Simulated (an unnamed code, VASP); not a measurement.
# AlRu: VASP beside the unnamed code

```
Al Ru
1.0
     2.98250    0.00000    0.00000
     0.00000    2.98250    0.00000
     0.00000    0.00000    2.98250
Al Ru
1 1
Direct
  0.00000 0.00000 0.00000
  0.50000 0.50000 0.50000
```

Alike in both runs: task relaxation of cell and atoms; functional PBE; dispersion D3(BJ); k mesh 14 × 14 × 14; occupations gaussian, width 0.1 eV; no spin polarisation.

|  | VASP | unnamed code |
| --- | --- | --- |
| version | VASP 6.6.1 | unnamed code |
| potentials or method | VASP PAW PBE potentials, release 64 (Al, Ru_pv) | scalar-relativistic, plane waves, PAW |
| plane-wave cutoff (eV) | 500 | 420 |
| valence electrons in the cell | 17 | 19 |

```tsv
	VASP	unnamed code	unnamed code less VASP
gap on the k mesh at the Fermi level, each at its own relaxed structure (eV)	none	none	-
relaxed volume (Å³/atom)	13.14	13.14	-0.001
relaxed length of the cell vector where the two differ most in proportion (Å)	2.973	2.973	-0.0001
```

A gap of «none» marks a metal or a gap that the smearing closes. VASP's potentials hold 17 valence electrons a cell and the unnamed code's 19, so a difference there can come from the potentials and not from the codes.

How long it took:

- unnamed code: 2.3 s of wall time on 2 threads of an AMD EPYC 9R45 (Zen 5), started by `dft run input.yaml --threads 2 --pin off --max-ram 5120MiB --backend cpu --events-out ev --progress --plain --runs-dir out`.

Each run was timed once on a shared host, so it is rough. The unnamed code's time covers its whole relaxation, of 4 steps. The unnamed code was a development build.
